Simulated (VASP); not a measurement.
A run of VASP 6.6.1:

Contents of INCAR:

```
SYSTEM = MoSe2
  ALGO = Normal
  DIPOL = 0.5 0.5 0.500
  EDIFF = 1E-6
  ENCUT = 400
  GGA = PE
  GGA_COMPAT = .FALSE.
  IDIPOL = 3
  ISIF = 2
  ISMEAR = 0
  IVDW = 12
  LASPH = .TRUE.
  LCHARG = .TRUE.
  LDIPOL = .TRUE.
  LELF = .TRUE.
  LREAL = .FALSE.
  LVACPOTAV = .TRUE.
  LVHAR = .TRUE.
  LWAVE = .FALSE.
  NBANDS = 20
  NELM = 120
  NELMDL = -8
  PREC = Accurate
  SIGMA = 0.1
```

The input KPOINTS:

```
k-points
0
G
  15 15 1
  0 0 0
```

The input POSCAR:

```
MoSe2
1.0
    3.2880000000      0.0000000000      0.0000000000
   -1.6440000000      2.8474915277      0.0000000000
    0.0000000000      0.0000000000     32.0000000000
Mo Se
1 2
Direct
    0.0000000000      0.0000000000      0.5000000000
    0.3333333333      0.6666666667      0.5519062500
    0.6666666667      0.3333333333      0.4480937500
```

Potentials or basis: VASP PAW PBE potentials, release 64 (Mo_sv, Se).

Command:

```bash
$ cat potpaw_PBE.64/Mo_sv/POTCAR potpaw_PBE.64/Se/POTCAR > POTCAR
$ mpirun -np 1 vasp_std > vasp.out
```

Hardware: 1 thread of Intel Xeon 8481C, with other jobs on the host.

Estimate the wall time of this run.

Wall time 4.1 min on 1 thread of Intel Xeon 8481C (shared host), peak memory 0.38 GiB. Counts: scf iterations 25, k points 27.
